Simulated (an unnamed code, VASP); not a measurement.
**One calculation of MoIr4, two programs**

```
Mo Ir
1.0
    -2.84445    2.84445    2.84445
     2.84445   -2.84445    2.84445
     2.84445    2.84445   -2.84445
Mo Ir
1 4
Direct
  0.00000 0.00000 0.00000
  0.00000 0.00000 0.50000
  0.00000 0.50000 0.00000
  0.50000 0.00000 0.00000
  0.50000 0.50000 0.50000
```

Change from the starting cell: species swapped into the CrGa4 type (Im-3m, No. 229).

Alike in both runs: task relaxation of cell and atoms; functional PBE; k mesh 10 × 10 × 10; occupations gaussian, width 0.1 eV; no spin polarisation.

|  | VASP | unnamed code |
| --- | --- | --- |
| version | VASP 6.6.1 | unnamed code |
| potentials or method | VASP PAW PBE potentials, release 64 (Mo_sv, Ir) | scalar-relativistic, plane waves, PAW |
| plane-wave cutoff (eV) | 600 | 420 |
| valence electrons in the cell | 50 | 82 |

```csv
,VASP,unnamed code,unnamed code less VASP
"gap on the k mesh at the Fermi level, each at its own relaxed structure (eV)",none,none,-
relaxed volume (Å³/atom),18.52,18.48,-0.047
relaxed length of the cell vector where the two differ most in proportion (Å),4.937,4.933,-0.0042
```

A gap of «none» marks a metal or a gap that the smearing closes. VASP's potentials hold 50 valence electrons a cell and the unnamed code's 82, so a difference there can come from the potentials and not from the codes.

Neither program's run includes spin-orbit coupling.

Time and hardware:

- unnamed code: 85 s of wall time on 1 thread of an Intel Xeon at 2.5 GHz (Skylake/Cascade Lake), started by `dft run input.yaml --threads 1 --pin off --max-ram 2560MiB --backend cpu --events-out ev --progress --plain --runs-dir out`.

Each run was timed once on a shared host, so it is rough. The unnamed code's time covers its whole relaxation, of 4 steps. The unnamed code was a development build. These times show the scale of the cost.
